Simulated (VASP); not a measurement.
# Si3N4 (I-43d) in VASP: notebook

The runs below take Si3N4 through single point, with LDA.

Program: VASP 6.6.1. These are calculated values, not measurements. Logs are shortened: lines on timing, memory, paths and dates and some standing lists are left out, and cuts for length are marked.

### 1 The cell of the first run

It takes space group I-43d (No. 220, cubic). The conventional cell has a = 6.411 Å, b = 6.411 Å, c = 6.411 Å, α = 90.00°, β = 90.00°, γ = 90.00°. Within 2.3 Å of Si (site symmetry -4) lie 4 N at 1.74 Å. Within 2.3 Å of N (site symmetry 3) lie 3 Si at 1.74 Å.

### 2 Single point, LDA

Contents of INCAR:

```
SYSTEM = Si3N4
ALGO = Normal ; EDIFF = 1E-6
ENCUT = 600 ; GGA = CA
GGA_COMPAT = .False. ; ISIF = 2
ISMEAR = 0 ; LASPH = .True.
LCHARG = .True. ; LELF = .True.
LREAL = .False. ; LVHAR = .True.
LWAVE = .False. ; NBANDS = 45
NELM = 120 ; PREC = Accurate
SIGMA = 0.1
```

Contents of KPOINTS:

```
k-points
0
Gamma
  4 4 4
  0 0 0
```

Contents of POSCAR:

```
Si3N4
1.0
   -3.2056724334      3.2056724334      3.2056724334
    3.2056724334     -3.2056724334      3.2056724334
    3.2056724334      3.2056724334     -3.2056724334
Si N
6 8
Direct
    0.3750000000      0.2500000000      0.6250000000
    0.6250000000      0.3750000000      0.2500000000
    0.8750000000      0.1250000000      0.7500000000
    0.2500000000      0.6250000000      0.3750000000
    0.7500000000      0.8750000000      0.1250000000
    0.1250000000      0.7500000000      0.8750000000
    0.5000000000      1.0000000000      0.0615444131
    0.5615444131      0.5000000000      0.0000000000
    0.9384555869      0.9384555869      0.9384555869
    0.0000000000      0.5615444131      0.5000000000
    0.4384555869      0.4384555869      0.4384555869
    0.0000000000      0.0615444131      0.5000000000
    0.5000000000      0.0000000000      0.5615444131
    0.0615444131      0.5000000000      0.0000000000
```

Potentials or basis: VASP PAW LDA potentials, release 64 (Si, N).

On the command line:

```
$ cat potpaw_LDA.64/Si/POTCAR potpaw_LDA.64/N/POTCAR > POTCAR
$ mpirun -np 1 vasp_std > vasp.out
```

OUTCAR:

```text
SYSTEM = Si3N4
   EDIFF = 1E-6
   ENCUT = 600
   GGA = CA
   ISIF = 2
   ISMEAR = 0
   LASPH = .True.
   LREAL = .False.
   NELM = 120
   PREC = Accurate

 ion  position               nearest neighbor table
   1  0.375  0.250  0.625-   8 1.74  11 1.74  12 1.74  13 1.74   4 3.00   5 3.00   2 3.00   2 3.00
                             3 3.00   4 3.00   3 3.00   5 3.00
   2  0.625  0.375  0.250-   7 1.74   8 1.74  10 1.74  11 1.74   5 3.00   4 3.00   6 3.00   1 3.00
                             4 3.00   1 3.00   5 3.00   6 3.00
   3  0.875  0.125  0.750-   9 1.74  12 1.74  13 1.74  14 1.74   6 3.00   6 3.00   4 3.00   1 3.00
                             5 3.00   5 3.00   1 3.00   4 3.00
   4  0.250  0.625  0.375-  10 1.74  11 1.74  13 1.74  14 1.74   6 3.00   3 3.00   1 3.00   1 3.00
                             2 3.00   6 3.00   3 3.00   2 3.00
   5  0.750  0.875  0.125-   7 1.74   8 1.74   9 1.74  12 1.74   6 3.00   1 3.00   3 3.00   2 3.00
                             3 3.00   2 3.00   1 3.00   6 3.00
   6  0.125  0.750  0.875-   7 1.74   9 1.74  10 1.74  14 1.74   5 3.00   5 3.00   2 3.00   3 3.00
                             4 3.00   4 3.00   3 3.00   2 3.00
   7  0.500  0.000  0.062-   2 1.74   5 1.74   6 1.74
   8  0.562  0.500  0.000-   1 1.74   2 1.74   5 1.74
   9  0.938  0.938  0.938-   3 1.74   5 1.74   6 1.74
  10  0.000  0.562  0.500-   2 1.74   4 1.74   6 1.74
  11  0.438  0.438  0.438-   1 1.74   2 1.74   4 1.74
  12  0.000  0.062  0.500-   1 1.74   3 1.74   5 1.74
  13  0.500  0.000  0.562-   1 1.74   3 1.74   4 1.74
  14  0.062  0.500  0.000-   3 1.74   4 1.74   6 1.74

  LATTYP: Found a body centered cubic cell.
 ALAT       =     6.4113448668

  Lattice vectors:

 A1 = (  -3.2056724334,   3.2056724334,   3.2056724334)
 A2 = (   3.2056724334,  -3.2056724334,   3.2056724334)
 A3 = (   3.2056724334,   3.2056724334,  -3.2056724334)

Analysis of symmetry for initial positions (statically):
=====================================================================
 Subroutine PRICEL returns:
 Original cell was already a primitive cell.

 Routine SETGRP: Setting up the symmetry group for a
 body centered cubic supercell.

 Subroutine GETGRP returns: Found 24 space group operations
 (whereof  3 operations were pure point group operations)
 out of a pool of 48 trial point group operations.

The static configuration has the point symmetry C_3 .
 The point group associated with its full space group is T_d .

Analysis of symmetry for dynamics (positions and initial velocities):
[... 136 lines left out ...]
   IALGO  =     38    algorithm
   IMIX   =      4    mixing-type and parameters
     AMIX     =   0.40;   BMIX     =  1.00
     AMIX_MAG =   1.60;   BMIX_MAG =  1.00
  volume/ion in A,a.u.               =       9.41        63.52
  Fermi-wavevector in a.u.,A,eV,Ry     =   1.286853  2.431800 22.531128  1.655991
  Thomas-Fermi vector in A             =   2.418903
   LORBIT       =      0    0 simple, 1 ext, 2 COOP (PROOUT), +10 PAW based schemes
   GGA     = CA    functional components
   LHFCALC =     F    Hartree Fock is set to
   AEXX    =    0.0000 exact exchange contribution
   IVDW    =     0    specifies the selected vdW correction
   LEPSILON=     F    determine dielectric tensor
   LRPA    =     F    only Hartree local field effects (RPA)
 non-spin polarized calculation
 Gauss-broadening in eV      SIGMA  =   0.10
  energy-cutoff  :      600.00
  volume of cell :      131.77
 maximum number of plane-waves:      4418
 NGX is ok and might be reduce to    48

 number of electron      63.9999997 magnetization

 Free energy of the ion-electron system (eV)
  ---------------------------------------------------
  ext. energy  EPLUGINS =         0.00000000
  ---------------------------------------------------
  free energy    TOTEN  =      -125.43378725 eV

  energy without entropy =     -125.43378725  energy(sigma->0) =     -125.43378725

 E-fermi :   8.4066     XC(G=0): -11.8352

 val. band max:        7.8964479207   @ k =   0.5000   0.0000   0.0000
 cond. band min:      11.8774421596   @ k =  -0.2500   0.2500   0.2500
 fundamental gap:      3.9809942389
 Fermi energy:         8.4065612824

 k-point     1 :       0.0000    0.0000    0.0000
  band No.  band energies     occupation
      1     -10.3662      2.00000
      2      -7.3001      2.00000
      3      -7.3001      2.00000
      4      -7.3001      2.00000
      5      -6.7759      2.00000
      6      -6.7759      2.00000
[... 365 lines left out ...]
     43      16.6291      0.00000
     44      16.6292      0.00000
 [bands above 44 left out]

------------------------ aborting loop because EDIFF is reached ----------------------------------------

  FORCE on cell =-STRESS in cart. coord.  units (eV):
  Direction    XX          YY          ZZ          XY          YZ          ZX
  --------------------------------------------------------------------------------------
  -------------------------------------------------------------------------------------
  Total        0.3857694      0.3857694      0.3857694      0.0000000      0.0000000      0.0000000
  in kB        4.6905194      4.6905194      4.6905194      0.0000000      0.0000000      0.0000000
  external PRESSURE =       4.6905194 kB  Pullay stress =       0.0000000 kB

 VOLUME and BASIS-vectors are now :
 -----------------------------------------------------------------------------
  energy-cutoff  :      600.00
  volume of cell :      131.77
      direct lattice vectors                 reciprocal lattice vectors
    -3.205672433  3.205672433  3.205672433     0.000000000  0.155973516  0.155973516
     3.205672433 -3.205672433  3.205672433     0.155973516  0.000000000  0.155973516
     3.205672433  3.205672433 -3.205672433     0.155973516  0.155973516  0.000000000

 POSITION                                       TOTAL-FORCE (eV/Angst)
 -----------------------------------------------------------------------------------
      1.60284      2.40425      0.00000         0.000000      0.000000      0.000000
      0.00000      1.60284      2.40425         0.000000      0.000000      0.000000
      0.00000      4.80851      0.80142         0.000000     -0.000000      0.000000
      2.40425      0.00000      1.60284         0.000000      0.000000      0.000000
      0.80142      0.00000      4.80851         0.000000     -0.000000      0.000000
      4.80851      0.80142      0.00000         0.000000     -0.000000      0.000000
     -1.40554      1.80013      1.40554        -0.001105     -0.001105      0.001105
     -0.19729      0.19729      3.40296         0.001105     -0.001105     -0.001105
      3.00838      3.00838      3.00838         0.001105      0.001105      0.001105
      3.40296     -0.19729      0.19729        -0.001105      0.001105     -0.001105
      1.40554      1.40554      1.40554         0.001105      0.001105      0.001105
      1.80013      1.40554     -1.40554        -0.001105      0.001105     -0.001105
      0.19729      3.40296     -0.19729        -0.001105     -0.001105      0.001105
      1.40554     -1.40554      1.80013         0.001105     -0.001105     -0.001105
 -----------------------------------------------------------------------------------
    total drift:                               -0.000001     -0.000001     -0.000001

  FREE ENERGIE OF THE ION-ELECTRON SYSTEM (eV)
  ---------------------------------------------------
  free  energy   TOTEN  =      -125.4337872465 eV

  energy  without entropy=     -125.4337872465  energy(sigma->0) =     -125.43378725
```

OSZICAR:

```text
N       E                     dE             d eps       ncg     rms          rms(c)
DAV:   1     0.270499305388E+03    0.27050E+03   -0.34804E+04   720   0.149E+03
DAV:   2    -0.123473799206E+03   -0.39397E+03   -0.37545E+03   936   0.277E+02
DAV:   3    -0.143188522071E+03   -0.19715E+02   -0.19582E+02   920   0.637E+01
DAV:   4    -0.143408584796E+03   -0.22006E+00   -0.21936E+00   896   0.742E+00
DAV:   5    -0.143412869104E+03   -0.42843E-02   -0.42805E-02   891   0.950E-01    0.300E+01
DAV:   6    -0.125931611732E+03    0.17481E+02   -0.63085E+01   854   0.314E+01    0.141E+01
DAV:   7    -0.125623743882E+03    0.30787E+00   -0.28464E+00   923   0.637E+00    0.610E+00
DAV:   8    -0.125459794147E+03    0.16395E+00   -0.17395E-01   872   0.202E+00    0.204E+00
DAV:   9    -0.125433627906E+03    0.26166E-01   -0.30248E-02   896   0.821E-01    0.286E-01
DAV:  10    -0.125433824402E+03   -0.19650E-03   -0.21389E-03   835   0.201E-01    0.103E-01
DAV:  11    -0.125433791025E+03    0.33377E-04   -0.19633E-04   880   0.747E-02    0.443E-02
DAV:  12    -0.125433787595E+03    0.34302E-05   -0.69634E-06   862   0.141E-02    0.147E-02
DAV:  13    -0.125433787246E+03    0.34809E-06   -0.16406E-06   512   0.588E-03
   1 F= -.12543379E+03 E0= -.12543379E+03  d E =-.137890E-12
```

stdout:

```text
POSCAR found type information on POSCAR SiN
 POSCAR found :  2 types and      14 ions
 scaLAPACK will be used
 LDA part: xc-table for (Slater(with rela. corr.)+CA(PZ))
 , standard interpolation
 POSCAR, INCAR and KPOINTS ok, starting setup
 FFT: planning ... GRIDC
 FFT: planning ... GRID_SOFT
 FFT: planning ... GRID
 WAVECAR not read
 entering main loop
```

It took 87 s on 1 thread of Intel Xeon 8481C, shared host; peak memory 0.26 GiB.

Results:

| Quantity | Value |
| --- | --- |
| Free energy | -125.4338 eV |
| Pressure | 0.5 GPa |
| Band gap on the k mesh | 3.98 eV (least direct gap 4.23 eV) |

Levels at points of the mesh, in eV from the valence-band top:
| k point | band 29 | band 30 | band 31 | band 32 | band 33 | band 34 | band 35 | band 36 |
| --- | --- | --- | --- | --- | --- | --- | --- | --- |
| (0.00, 0.00, 0.00) | -0.15 | -0.15 | -0.15 | -0.05 | 4.47 | 4.47 | 4.76 | 4.76 |
| (0.50, 0.00, 0.00) | -1.33 | -1.33 | 0.00 | 0.00 | 4.89 | 4.89 | 6.08 | 6.08 |
| (0.50, 0.50, 0.50) | -1.99 | -1.99 | -1.24 | -1.24 | 5.34 | 5.34 | 5.34 | 5.34 |

A k mesh can miss the band edges.

### 3 Single point, LDA

Contents of INCAR:

```
ALGO = Normal
EDIFF = 1E-6
ENCUT = 600
GGA_COMPAT = False
ISIF = 2
ISMEAR = 0
LASPH = True
LCHARG = False
LREAL = False
LWAVE = False
NBANDS = 45
NELM = 120
PREC = Accurate
SIGMA = 0.02
```

Contents of KPOINTS:

```
k-points
0
Gamma
  8 8 8
```

Contents of POSCAR:

```
Si3N4
1.0
   -3.2060938684      3.2060938684      3.2060938684
    3.2060938684     -3.2060938684      3.2060938684
    3.2060938684      3.2060938684     -3.2060938684
Si N
6 8
Direct
    0.3750000000      0.2500000000      0.6250000000
    0.6250000000      0.3750000000      0.2500000000
    0.8750000000      0.1250000000      0.7500000000
    0.2500000000      0.6250000000      0.3750000000
    0.7500000000      0.8750000000      0.1250000000
    0.1250000000      0.7500000000      0.8750000000
    0.5000000000      1.0000000000      0.0615962918
    0.5615962918      0.5000000000      0.0000000000
    0.9384037082      0.9384037082      0.9384037082
    0.0000000000      0.5615962918      0.5000000000
    0.4384037082      0.4384037082      0.4384037082
    0.0000000000      0.0615962918      0.5000000000
    0.5000000000      0.0000000000      0.5615962918
    0.0615962918      0.5000000000      0.0000000000
```

Potentials or basis: VASP PAW LDA potentials, release 64 (Si, N).

On the command line:

```
$ cat potpaw_LDA.64/Si/POTCAR potpaw_LDA.64/N/POTCAR > POTCAR
$ mpirun -np 1 vasp_std > vasp.out
```

OUTCAR:

```text
EDIFF = 1E-6
   ENCUT = 600
   ISIF = 2
   ISMEAR = 0
   LASPH = True
   LREAL = False
   NELM = 120
   PREC = Accurate

 ion  position               nearest neighbor table
   1  0.375  0.250  0.625-   8 1.74  11 1.74  12 1.74  13 1.74   2 3.00   4 3.00   5 3.00   4 3.00
                             3 3.00   5 3.00   2 3.00   3 3.00
   2  0.625  0.375  0.250-   7 1.74   8 1.74  10 1.74  11 1.74   1 3.00   5 3.00   4 3.00   6 3.00
                             6 3.00   1 3.00   5 3.00   4 3.00
   3  0.875  0.125  0.750-   9 1.74  12 1.74  13 1.74  14 1.74   1 3.00   5 3.00   6 3.00   4 3.00
                             6 3.00   5 3.00   1 3.00   4 3.00
   4  0.250  0.625  0.375-  10 1.74  11 1.74  13 1.74  14 1.74   3 3.00   1 3.00   1 3.00   6 3.00
                             6 3.00   2 3.00   3 3.00   2 3.00
   5  0.750  0.875  0.125-   7 1.74   8 1.74   9 1.74  12 1.74   3 3.00   6 3.00   1 3.00   2 3.00
                             1 3.00   6 3.00   2 3.00   3 3.00
   6  0.125  0.750  0.875-   7 1.74   9 1.74  10 1.74  14 1.74   5 3.00   2 3.00   4 3.00   5 3.00
                             4 3.00   3 3.00   3 3.00   2 3.00
   7  0.500  0.000  0.062-   2 1.74   5 1.74   6 1.74
   8  0.562  0.500  0.000-   1 1.74   2 1.74   5 1.74
   9  0.938  0.938  0.938-   3 1.74   5 1.74   6 1.74
  10  0.000  0.562  0.500-   2 1.74   4 1.74   6 1.74
  11  0.438  0.438  0.438-   1 1.74   2 1.74   4 1.74
  12  0.000  0.062  0.500-   1 1.74   3 1.74   5 1.74
  13  0.500  0.000  0.562-   1 1.74   3 1.74   4 1.74
  14  0.062  0.500  0.000-   3 1.74   4 1.74   6 1.74

  LATTYP: Found a body centered cubic cell.
 ALAT       =     6.4121877368

  Lattice vectors:

 A1 = (  -3.2060938684,   3.2060938684,   3.2060938684)
 A2 = (   3.2060938684,  -3.2060938684,   3.2060938684)
 A3 = (   3.2060938684,   3.2060938684,  -3.2060938684)

Analysis of symmetry for initial positions (statically):
[... 184 lines left out ...]
  energy-cutoff  :      600.00
  volume of cell :      131.82
 maximum number of plane-waves:      4418
 NGX is ok and might be reduce to    48

 number of electron      63.9999997 magnetization

 Free energy of the ion-electron system (eV)
  ---------------------------------------------------
  ext. energy  EPLUGINS =         0.00000000
  ---------------------------------------------------
  free energy    TOTEN  =      -125.43401342 eV

  energy without entropy =     -125.43401342  energy(sigma->0) =     -125.43401342

 E-fermi :   8.0157     XC(G=0): -11.8334

 val. band max:        7.9050319415   @ k =   0.3750   0.2500   0.0000
 cond. band min:      11.8722405372   @ k =  -0.2500   0.2500   0.2500
 fundamental gap:      3.9672085957
 Fermi energy:         8.0156656378

 k-point     1 :       0.0000    0.0000    0.0000
  band No.  band energies     occupation
      1     -10.3678      2.00000
      2      -7.3033      2.00000
      3      -7.3033      2.00000
      4      -7.3033      2.00000
      5      -6.7790      2.00000
      6      -6.7790      2.00000
[... 1117 lines left out ...]
     43      16.3052      0.00000
     44      16.4573      0.00000

 [... further k-points ...]

 [bands above 44 left out]

------------------------ aborting loop because EDIFF is reached ----------------------------------------

  FORCE on cell =-STRESS in cart. coord.  units (eV):
  Direction    XX          YY          ZZ          XY          YZ          ZX
  --------------------------------------------------------------------------------------
  -------------------------------------------------------------------------------------
  Total        0.2989218      0.2989218      0.2989218      0.0000000     -0.0000000      0.0000000
  in kB        3.6331179      3.6331179      3.6331179      0.0000000     -0.0000000      0.0000000
  external PRESSURE =       3.6331179 kB  Pullay stress =       0.0000000 kB

 VOLUME and BASIS-vectors are now :
 -----------------------------------------------------------------------------
  energy-cutoff  :      600.00
  volume of cell :      131.82
      direct lattice vectors                 reciprocal lattice vectors
    -3.206093868  3.206093868  3.206093868     0.000000000  0.155953013  0.155953013
     3.206093868 -3.206093868  3.206093868     0.155953013  0.000000000  0.155953013
     3.206093868  3.206093868 -3.206093868     0.155953013  0.155953013  0.000000000

 POSITION                                       TOTAL-FORCE (eV/Angst)
 -----------------------------------------------------------------------------------
      1.60305      2.40457      0.00000        -0.000000     -0.000000      0.000000
      0.00000      1.60305      2.40457        -0.000000     -0.000000      0.000000
      0.00000      4.80914      0.80152        -0.000000     -0.000000      0.000000
      2.40457      0.00000      1.60305        -0.000000     -0.000000      0.000000
      0.80152      0.00000      4.80914        -0.000000     -0.000000      0.000000
      4.80914      0.80152      0.00000        -0.000000     -0.000000      0.000000
     -1.40556      1.80053      1.40556        -0.001443     -0.001443      0.001443
     -0.19748      0.19748      3.40358         0.001443     -0.001443     -0.001443
      3.00861      3.00861      3.00861         0.001443      0.001443      0.001443
      3.40358     -0.19748      0.19748        -0.001443      0.001443     -0.001443
      1.40556      1.40556      1.40556         0.001443      0.001443      0.001443
      1.80053      1.40556     -1.40556        -0.001443      0.001443     -0.001443
      0.19748      3.40358     -0.19748        -0.001443     -0.001443      0.001443
      1.40556     -1.40556      1.80053         0.001443     -0.001443     -0.001443
 -----------------------------------------------------------------------------------
    total drift:                               -0.000001     -0.000001     -0.000001

  FREE ENERGIE OF THE ION-ELECTRON SYSTEM (eV)
  ---------------------------------------------------
  free  energy   TOTEN  =      -125.4340134243 eV

  energy  without entropy=     -125.4340134243  energy(sigma->0) =     -125.43401342
```

It took 3.7 min on 1 thread of Intel Xeon 8481C, shared host; peak memory 0.33 GiB.

Results:

```
Free energy            : -125.4340 eV
Pressure               : 0.4 GPa
Band gap on the k mesh : 3.97 eV (least direct gap 4.21 eV)
```

Forces in eV/Å, atoms in the order of the input:
```
Si   0.000  0.000  0.000
Si   0.000  0.000  0.000
Si   0.000  0.000  0.000
Si   0.000  0.000  0.000
Si   0.000  0.000  0.000
Si   0.000  0.000  0.000
N   -0.001 -0.001  0.001
N    0.001 -0.001 -0.001
N    0.001  0.001  0.001
N   -0.001  0.001 -0.001
N    0.001  0.001  0.001
N   -0.001  0.001 -0.001
N   -0.001 -0.001  0.001
N    0.001 -0.001 -0.001
```
